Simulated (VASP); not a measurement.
Input of a VASP 6.6.1 run:

Contents of INCAR:

```
SYSTEM = ZnCu2
ALGO = Normal
EDIFF = 1E-6
ENCUT = 600
GGA = PS
GGA_COMPAT = .False.
ISIF = 2
ISMEAR = 1
LASPH = .True.
LCHARG = .True.
LELF = .True.
LREAL = .False.
LVHAR = .True.
LWAVE = .False.
NBANDS = 24
NELM = 120
PREC = Accurate
SIGMA = 0.05
```

The input KPOINTS:

```
k-points
0
Gamma
  7 7 3
  0 0 0
```

The input POSCAR:

```
ZnCu2
1.0
    2.5838260000      0.0000000000      0.0000000000
   -1.2919130000      2.2376590000      0.0000000000
    0.0000000000      0.0000000000      6.2933740000
Zn Cu
1 2
Direct
    0.0000000000      0.0000000000      0.0000000000
    0.3333333333      0.6666666667      0.6621410000
    0.6666666667      0.3333333333      0.3378590000
```

Potentials or basis: VASP PAW PBE potentials, release 64 (Zn, Cu).

Launch:

```console
$ cat potpaw_PBE.64/Zn/POTCAR potpaw_PBE.64/Cu/POTCAR > POTCAR
$ mpirun -np 1 vasp_std > vasp.out
```

What does it give for the pressure?

-0.8 GPa.

Estimate the largest force.

0.035 eV/Å.

Forces on the atoms (eV/Å):
```
Zn   0.000  0.000  0.000
Cu   0.000  0.000 -0.035
Cu   0.000  0.000  0.035
```

Caveat: the k points lie up to 0.40 Å⁻¹ apart, too coarse for converged energies and pressures of a metal; the PAW data sets were made with another functional, which shifts forces and pressure a little.

Time and hardware: the PBEsol single point behind this (3 atoms in its input) took 28 s of wall time on one MPI rank of Intel Xeon 8481C. The host was shared with other jobs.
